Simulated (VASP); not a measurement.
Runs of VASP 6.6.1 on C. The cells are those of the table. 

| cell | gap on the mesh (eV) | pressure (GPa) | largest force (eV/Å) |
| --- | --- | --- | --- |
| a = 2.545, b = 2.464, c = 12.554 Å, angles 88.4, 85.8, 116.8°, 12 atoms | (a) | -20.0 | 0.31 |
| a = 2.549, b = 2.425, c = 12.574 Å, angles 87.6, 83.7, 115.2°, 12 atoms | 2.17 | -14.8 | 0.73 |
| a = 2.421, b = 2.339, c = 11.940 Å, angles 88.3, 85.6, 116.7°, 12 atoms | 3.05 | (b) | 1.10 |
| a = 2.425, b = 2.300, c = 11.961 Å, angles 87.4, 83.3, 114.9°, 12 atoms | 2.02 | 65.9 | 1.59 |

Alike in all rows: task single point; level LDA; potentials or basis VASP PAW LDA potentials, release 64 (C); no spin polarisation; k mesh 12 × 12 × 2; cutoff (eV) 600; smearing gaussian 0.05 eV.

Problem. Fill in the values left out.

Solution. (a) 2.97; (b) 58.1.

Caveats: the cell stands under tension (at least some runs); forces of over 1 eV/Å act on the atoms, so gaps and moduli don't describe the material at rest (at least some runs); the cell stands under pressure (at least some runs); the stress differs along the axes, from 63 to 69 GPa (at least some runs).

A k mesh can miss the band edges.

Timing: 4 timed runs behind this (LDA single point; inputs of 12 atoms) needed 4 to 8.3 min of wall time each, on one MPI rank of virtual AMD Turin. Launch command: `mpirun -np 1 vasp_std > vasp.out`. The hosts were shared, so the times are rough.
